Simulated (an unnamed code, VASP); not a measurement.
**Two plane-wave programs on NaCl**

Contents of POSCAR:

```
NaCl
1.0
    3.5021900000      0.0000000000      0.0000000000
    0.0000000000      3.5021900000      0.0000000000
    0.0000000000      0.0000000000      3.5021900000
Cl Na
1 1
Direct
    0.5000000000      0.5000000000      0.5000000000
    0.0000000000      0.0000000000      0.0000000000
```

Contents of INCAR.step1:

```
PREC = Accurate
ENCUT = 520
EDIFF = 1E-5
ISMEAR = -1
SIGMA = 0.05
LREAL = False
LASPH = True
NELM = 80
ALGO = Normal
ISIF = 2
LWAVE = True
LCHARG = False
NBANDS = 14
GGA = PE
```

The input INCAR.step2:

```
PREC = Accurate
ENCUT = 520
EDIFF = 1E-7
ISMEAR = -1
SIGMA = 0.05
LREAL = False
LASPH = True
NELM = 80
ALGO = Normal
ISIF = 2
LWAVE = False
LCHARG = False
GGA = PE
LHFCALC = True
AEXX = 0.25
PRECFOCK = Normal
NBANDS = 14
ISTART = 1
```

The input KPOINTS:

```
Automatic mesh
0
Gamma
  4 4 4
```

File input:

```
crystal:
  lattice:
    - [3.50219, 0.0, 0.0]
    - [0.0, 3.50219, 0.0]
    - [0.0, 0.0, 3.50219]
  atoms:
    - { symbol: Cl, position: [0.5, 0.5, 0.5] }
    - { symbol: Na, position: [0.0, 0.0, 0.0] }
hamiltonian:
  xc: pbe0
  pseudopotentials: { kind: paw }
kpoints:
  mp_grid: { grid: [4, 4, 4] }
scf:
  occupations: { method: fermi_dirac, width: 0.05 }
output:
  forces: true
  stress: true
  eigenvalues: true
```

Alike in both runs: task single point; functional PBE0; k mesh 4 × 4 × 4; occupations fermi-dirac, width 0.05 eV; no spin polarisation.

```csv
,VASP,unnamed code
version,VASP 6.6.1,unnamed code
potentials or method,"VASP PAW PBE potentials, release 64 (Cl, Na_pv)",unnamed-code PAW
plane-wave cutoff (eV),520,420
valence electrons in the cell,14,16
```

The unnamed code gave:

| Quantity | Value |
| --- | --- |
| gap on the k mesh at the Fermi level (eV) | 6.02 |
| least direct gap on the mesh (eV) | 6.55 |
| pressure (GPa) | -0.4 |

Task: Estimate VASP's values.

Result: gap on the k mesh at the Fermi level (eV): 6.03; least direct gap on the mesh (eV): 6.57; pressure (GPa): -0.5.

VASP's potentials hold 14 valence electrons a cell and the unnamed code's 16, so a difference there can come from the potentials and not from the codes.

The k mesh is coarse, so the values compare programs but aren't converged.

Run times:

|  | VASP | unnamed code |
| --- | --- | --- |
| wall time | not given | 3.9 s |
| run on | 1 core | 2 threads |
| processor | Intel Xeon 8259CL | AMD EPYC 7R13 (Zen 3) |
| GPUs | none | 1 NVIDIA H100 GPU |
| launch command | `mpirun -np 1 vasp_std > vasp.out` | not recorded |

Each time is that of a single run on a shared host, so it is rough. A time includes anything else that the run computed. The unnamed code was a development build. These times show the scale of the cost.
